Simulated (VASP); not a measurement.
# TaF3 in VASP: further runs

The runs below take TaF3 through single point, with PBE.

Everything below comes from runs of VASP 6.6.1. Logs are shortened: lines on timing, memory, paths and dates and some standing lists are left out, and cuts for length are marked.

**1. The cell of the first run**

It takes space group Pm-3m (No. 221, cubic). Conventional cell: a = 3.901 Å, b = 3.901 Å, c = 3.901 Å, α = 90.00°, β = 90.00°, γ = 90.00°. Ta (site symmetry m-3m) has 6 F at 1.95 Å within 2.6 Å. Within 2.6 Å of F (site symmetry 4/mmm) lie 2 Ta at 1.95 Å.

**2. Single point, PBE**

INCAR reads:

```
PREC = Accurate ; ENCUT = 600
EDIFF = 1E-6 ; ISMEAR = -1
SIGMA = 0.1 ; LREAL = False
LASPH = True ; NELM = 120
ALGO = Normal ; ISIF = 2
LWAVE = False ; LCHARG = False
GGA = PE ; NBANDS = 24
GGA_COMPAT = False
```

KPOINTS reads:

```
regular mesh
0
Gamma
  3 3 3
```

POSCAR reads:

```
TaF3
1.0
    3.9012000000      0.0000000000      0.0000000000
    0.0000000000      3.9012000000      0.0000000000
    0.0000000000      0.0000000000      3.9012000000
Ta F
1 3
Direct
    0.0000000000      0.0000000000      0.0000000000
    0.5000000000      0.0000000000      0.0000000000
    0.0000000000      0.5000000000      0.0000000000
    0.0000000000      0.0000000000      0.5000000000
```

Potentials or basis: VASP PAW PBE potentials, release 64 (Ta_pv, F).

Command:

```
> cat potpaw_PBE.64/Ta_pv/POTCAR potpaw_PBE.64/F/POTCAR > POTCAR
> mpirun -np 1 vasp_std > vasp.out
```

OUTCAR:

```text
PREC = Accurate
   ENCUT = 600
   EDIFF = 1E-6
   ISMEAR = -1
   LREAL = False
   LASPH = True
   NELM = 120
   ISIF = 2
   GGA = PE

 ion  position               nearest neighbor table
   1  0.000  0.000  0.000-   2 1.95   3 1.95   4 1.95   4 1.95   3 1.95   2 1.95
   2  0.500  0.000  0.000-   1 1.95   1 1.95
   3  0.000  0.500  0.000-   1 1.95   1 1.95
   4  0.000  0.000  0.500-   1 1.95   1 1.95

  LATTYP: Found a simple cubic cell.
 ALAT       =     3.9012000000

  Lattice vectors:

 A1 = (   3.9012000000,   0.0000000000,   0.0000000000)
 A2 = (   0.0000000000,   3.9012000000,   0.0000000000)
 A3 = (   0.0000000000,   0.0000000000,   3.9012000000)

Analysis of symmetry for initial positions (statically):
=====================================================================
 Subroutine PRICEL returns:
 Original cell was already a primitive cell.

 Routine SETGRP: Setting up the symmetry group for a
 simple cubic supercell.

 Subroutine GETGRP returns: Found 48 space group operations
 (whereof 48 operations were pure point group operations)
 out of a pool of 48 trial point group operations.

The static configuration has the point symmetry O_h .

Analysis of symmetry for dynamics (positions and initial velocities):
=====================================================================
 Subroutine PRICEL returns:
 Original cell was already a primitive cell.

 Routine SETGRP: Setting up the symmetry group for a
 simple cubic supercell.

 Subroutine GETGRP returns: Found 48 space group operations
 (whereof 48 operations were pure point group operations)
 out of a pool of 48 trial point group operations.

The dynamic configuration has the point symmetry O_h .

 Subroutine INISYM returns: Found 48 space group operations
 (whereof 48 operations are pure point group operations),
 and found     1 'primitive' translations

----------------------------------------------------------------------------------------

                                     Primitive cell

  volume of cell :      59.3738

  direct lattice vectors                    reciprocal lattice vectors
     3.901200000  0.000000000  0.000000000     0.256331385  0.000000000  0.000000000
[... 63 lines left out ...]
   ISPIN  =      1    spin polarized calculation?
   LNONCOLLINEAR =      F non collinear calculations
   LSORBIT =      F    spin-orbit coupling
   LASPH  =      T    aspherical Exc in radial PAW
   ENCUT  =  600.0 eV  44.10 Ry    6.64 a.u.   7.79  7.79  7.79*2*pi/ulx,y,z
   NELM   =    120;   NELMIN=  2; NELMDL= -5     # of ELM steps
   EDIFF  = 0.1E-05   stopping-criterion for ELM
   LREAL  =      F    real-space projection
   EDIFFG = 0.1E-04   stopping-criterion for IOM
   NSW    =      0    number of steps for IOM
   IBRION =     -1    ionic relax: 0-MD 1-quasi-New 2-CG
   NFREE  =      0    steps in history (QN), initial steepest desc. (CG)
   ISIF   =      2    stress and relaxation
   ISYM   =      2    0-nonsym 1-usesym 2-fastsym
   POTIM  = 0.5000    time-step for ionic-motion
   TEBEG  =    0.0;   TEEND  =   0.0 temperature during run
   PSTRESS=    0.0 pullay stress
   NELECT =      32.0000    total number of electrons
   NUPDOWN=      -1.0000    fix difference up-down
   EMIN   =  10.00;   EMAX   =-10.00  energy-range for DOS
   EFERMI =   0.00;   METHOD = LEGACY
   ISMEAR =    -1;   SIGMA  =   0.10  broadening in eV -4-tet -1-fermi 0-gaus
   EFERMI_NEDOS =   21; number of points for ismear=-14 and -15
   IALGO  =     38    algorithm
   IMIX   =      4    mixing-type and parameters
     AMIX     =   0.40;   BMIX     =  1.00
     AMIX_MAG =   1.60;   BMIX_MAG =  1.00
  volume/ion in A,a.u.               =      14.84       100.17
  Fermi-wavevector in a.u.,A,eV,Ry     =   1.332273  2.517631 24.149685  1.774952
  Thomas-Fermi vector in A             =   2.461221
   LORBIT       =      0    0 simple, 1 ext, 2 COOP (PROOUT), +10 PAW based schemes
   GGA     = PE    functional components
   LHFCALC =     F    Hartree Fock is set to
   AEXX    =    0.0000 exact exchange contribution
   IVDW    =     0    specifies the selected vdW correction
   LEPSILON=     F    determine dielectric tensor
   LRPA    =     F    only Hartree local field effects (RPA)
 non-spin polarized calculation
  energy-cutoff  :      600.00
  volume of cell :       59.37
 maximum number of plane-waves:      2003
 NGX is ok and might be reduce to    32
   NGX = 15   NGY = 15   NGZ = 15

 number of electron      31.9999957 magnetization

 Free energy of the ion-electron system (eV)
  ---------------------------------------------------
  ext. energy  EPLUGINS =         0.00000000
  ---------------------------------------------------
  free energy    TOTEN  =       -25.96465856 eV

  energy without entropy =      -25.78393362  energy(sigma->0) =      -25.87429609

 E-fermi :   4.9189     XC(G=0):  -9.0571

 val. band max:        4.8832217194   @ k =   0.3333   0.0000   0.0000
 cond. band min:       4.9349544066   @ k =   0.3333   0.3333   0.0000
 fundamental gap:      0.0517326872
 Fermi energy:         4.9189113068

 k-point     1 :       0.0000    0.0000    0.0000
  band No.  band energies     occupation
      1     -32.1746      2.00000
      2     -32.1746      2.00000
      3     -32.1746      2.00000
      4     -24.1171      2.00000
      5     -23.7890      2.00000
      6     -23.7890      2.00000
[... 97 lines left out ...]
     23      12.0950      0.00000
     24      12.0950      0.00000

------------------------ aborting loop because EDIFF is reached ----------------------------------------

  FORCE on cell =-STRESS in cart. coord.  units (eV):
  Direction    XX          YY          ZZ          XY          YZ          ZX
  --------------------------------------------------------------------------------------
  -------------------------------------------------------------------------------------
  Total       10.0124091     10.0124091     10.0124091     -0.0000000     -0.0000000      0.0000000
  in kB      270.1808234    270.1808234    270.1808234     -0.0000000     -0.0000000      0.0000000
  external PRESSURE =     270.1808234 kB  Pullay stress =       0.0000000 kB

 VOLUME and BASIS-vectors are now :
 -----------------------------------------------------------------------------
  energy-cutoff  :      600.00
  volume of cell :       59.37
      direct lattice vectors                 reciprocal lattice vectors
     3.901200000  0.000000000  0.000000000     0.256331385  0.000000000  0.000000000
     0.000000000  3.901200000  0.000000000     0.000000000  0.256331385  0.000000000
     0.000000000  0.000000000  3.901200000     0.000000000  0.000000000  0.256331385

 POSITION                                       TOTAL-FORCE (eV/Angst)
 -----------------------------------------------------------------------------------
      0.00000      0.00000      0.00000         0.000000      0.000000      0.000000
      1.95060      0.00000      0.00000         0.000000      0.000000      0.000000
      0.00000      1.95060      0.00000         0.000000      0.000000      0.000000
      0.00000      0.00000      1.95060         0.000000      0.000000      0.000000
 -----------------------------------------------------------------------------------
    total drift:                                0.000000      0.000000     -0.000000

  FREE ENERGIE OF THE ION-ELECTRON SYSTEM (eV)
  ---------------------------------------------------
  free  energy   TOTEN  =       -25.9646585649 eV

  energy  without entropy=      -25.7839336158  energy(sigma->0) =      -25.87429609
```

OSZICAR:

```text
N       E                     dE             d eps       ncg     rms          rms(c)
DAV:   1     0.300932087015E+03    0.30093E+03   -0.18784E+04   192   0.146E+03
DAV:   2    -0.115667949710E+02   -0.31250E+03   -0.30020E+03   224   0.407E+02
DAV:   3    -0.279858861172E+02   -0.16419E+02   -0.16124E+02   240   0.912E+01
DAV:   4    -0.281239806463E+02   -0.13809E+00   -0.13797E+00   192   0.948E+00
DAV:   5    -0.281253732214E+02   -0.13926E-02   -0.13925E-02   248   0.913E-01    0.304E+01
DAV:   6    -0.259654709357E+02    0.21599E+01   -0.74927E+00   208   0.247E+01    0.156E+01
DAV:   7    -0.259640031191E+02    0.14678E-02   -0.18580E-01   200   0.357E+00    0.860E+00
DAV:   8    -0.259643745692E+02   -0.37145E-03   -0.20073E-02   232   0.151E+00    0.132E+00
DAV:   9    -0.259637519416E+02    0.62263E-03   -0.21386E-03   208   0.380E-01    0.726E-02
DAV:  10    -0.259645478204E+02   -0.79588E-03   -0.80418E-04   200   0.184E-01    0.162E-02
DAV:  11    -0.259646424916E+02   -0.94671E-04   -0.82267E-05   208   0.491E-02    0.875E-03
DAV:  12    -0.259646562959E+02   -0.13804E-04   -0.14826E-05   208   0.216E-02    0.203E-03
DAV:  13    -0.259646585190E+02   -0.22231E-05   -0.22511E-06   168   0.620E-03    0.328E-03
DAV:  14    -0.259646585649E+02   -0.45898E-07   -0.71100E-08   168   0.164E-03
   1 F= -.25964659E+02 E0= -.25874296E+02  d E =-.180725E+00
```

stdout:

```text
POSCAR found type information on POSCAR TaF
 POSCAR found :  2 types and       4 ions
 scaLAPACK will be used
 LDA part: xc-table for (Slater+PW92), standard interpolation
 POSCAR, INCAR and KPOINTS ok, starting setup
 FFT: planning ... GRIDC
 FFT: planning ... GRID_SOFT
 FFT: planning ... GRID
 WAVECAR not read
 entering main loop
```

Run time: 9.1 s. Hardware: 1 thread of Intel Xeon 6975P-C (Granite Rapids), shared host; peak memory 0.17 GiB.

What came out:

| Item | Value |
| --- | --- |
| Free energy | -25.9647 eV |
| Pressure | 27.0 GPa |
| Band gap on the k mesh | zero (band 16 reaches 5.88 eV, above the bottom of band 17 at 3.68 eV) |

Levels at points of the mesh, in eV from the Fermi level:
```tsv
k point	band 14	band 15	band 16	band 17	band 18	band 19
(0.00, 0.00, 0.00)	-9.14	-9.14	-1.24	-1.24	-1.24	-0.45
```

Caveat: the k points lie up to 0.54 Å⁻¹ apart; spin-orbit coupling is left out, which moves the levels of the heavy elements.

**3. Single point, PBE**

INCAR reads:

```
PREC = Accurate ; ENCUT = 600
EDIFF = 1E-6 ; ISMEAR = -1
SIGMA = 0.1 ; LREAL = F
LASPH = T ; NELM = 120
ALGO = Normal ; ISIF = 2
LWAVE = F ; LCHARG = F
GGA = PE ; NBANDS = 24
GGA_COMPAT = F
```

KPOINTS reads:

```
Automatic mesh
0
Gamma
  3 3 3
```

POSCAR reads:

```
TaF3
1.0
    3.9012000000      0.0000000000      0.0000000000
    0.0000000000      3.9012000000      0.0000000000
    0.0000000000      0.0000000000      3.9012000000
Ta F
1 3
Direct
   -0.0003585295      0.0000424881      0.0001359398
    0.5022438165      0.0002027797      0.0002415960
   -0.0010631719      0.4987677972     -0.0015422984
    0.0022341238      0.0006247502      0.5000059609
```

Potentials or basis: VASP PAW PBE potentials, release 64 (Ta_pv, F).

Command:

```
> cat potpaw_PBE.64/Ta_pv/POTCAR potpaw_PBE.64/F/POTCAR > POTCAR
> mpirun -np 1 vasp_std > vasp.out
```

It took 18 s on 1 thread of Intel Xeon 6975P-C (Granite Rapids), shared host; peak memory 0.18 GiB.

Results (log left out):

```
Free energy            : -25.9621 eV
Pressure               : 27.0 GPa
Largest force          : 0.429 eV/Å
Band gap on the k mesh : zero (band 16 reaches 5.88 eV, above the bottom of band 17 at 3.68 eV)
```

Forces on the atoms (eV/Å):
```
Ta   0.391 -0.174 -0.035
F   -0.371 -0.002  0.001
F    0.004  0.181  0.016
F   -0.024 -0.005  0.019
```

Levels at points of the mesh, in eV from the Fermi level:
```
           k point  band 13  band 14  band 15  band 16  band 17  band 18
(0.00, 0.00, 0.00)    -9.15    -9.15    -9.14    -1.24    -1.24    -1.24
```

Caveat: the k points lie up to 0.54 Å⁻¹ apart; spin-orbit coupling is left out, which moves the levels of the heavy elements.
